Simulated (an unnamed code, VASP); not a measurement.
GaN in VASP and in the unnamed code

```
CELL_PARAMETERS angstrom
3.18310 0.00000 0.00000
-1.59155 2.75664 0.00000
0.00000 0.00000 5.18360
ATOMIC_POSITIONS crystal
Ga 0.33333 0.66667 0.02805
Ga 0.66667 0.33333 0.47017
N 0.33333 0.66667 0.37854
N 0.66667 0.33333 0.87324
```

Change from the starting cell: mode 6 (335.5 1/cm) frozen in, largest displacement +0.150 Å.

Alike in both runs: task single point; functional r2SCAN; k mesh 12 × 12 × 6; occupations gaussian, width 0.05 eV; no spin polarisation.

```csv
,VASP,unnamed code
version,VASP 6.6.1,unnamed code
potentials or method,"VASP PAW PBE potentials, release 64 (Ga_d, N), cutoff 520 eV","scalar-relativistic, plane waves, PAW"
valence electrons in the cell,36,36
```

|  | VASP | unnamed code | unnamed code less VASP |
| --- | --- | --- | --- |
| gap on the k mesh at the Fermi level (eV) | 1.46 | 1.48 | +0.023 |
| least direct gap on the mesh (eV) | 1.46 | 1.48 | +0.023 |
| pressure (GPa) | 4.3 | 3.2 | -1.16 |
| traceless stress, the component that is largest in VASP (GPa) | 1.72 | 1.81 | +0.081 |
| rms of the force components (eV/Å) | 1.868 | 1.844 | -0.0242 |

VASP's potentials were made for PBE, not for r2SCAN. Atom by atom the forces differ by 0.026 eV/Å (rms over components).

Time and hardware:

|  | VASP | unnamed code |
| --- | --- | --- |
| wall time | not given | 15 s |
| run on | 1 core | 2 threads |
| processor | Intel Xeon 6975P-C | virtual AMD Turin (Zen 5) |
| launch command | `mpirun -np 1 vasp_std > vasp.out` | `dft run input.yaml --threads 2 --pin off --max-ram 5120MiB --backend cpu --events-out ev --progress --plain --runs-dir out` |

Each time is that of a single run on a shared host, so it is rough. A run may also have computed things that aren't shown. The unnamed code was a development build.
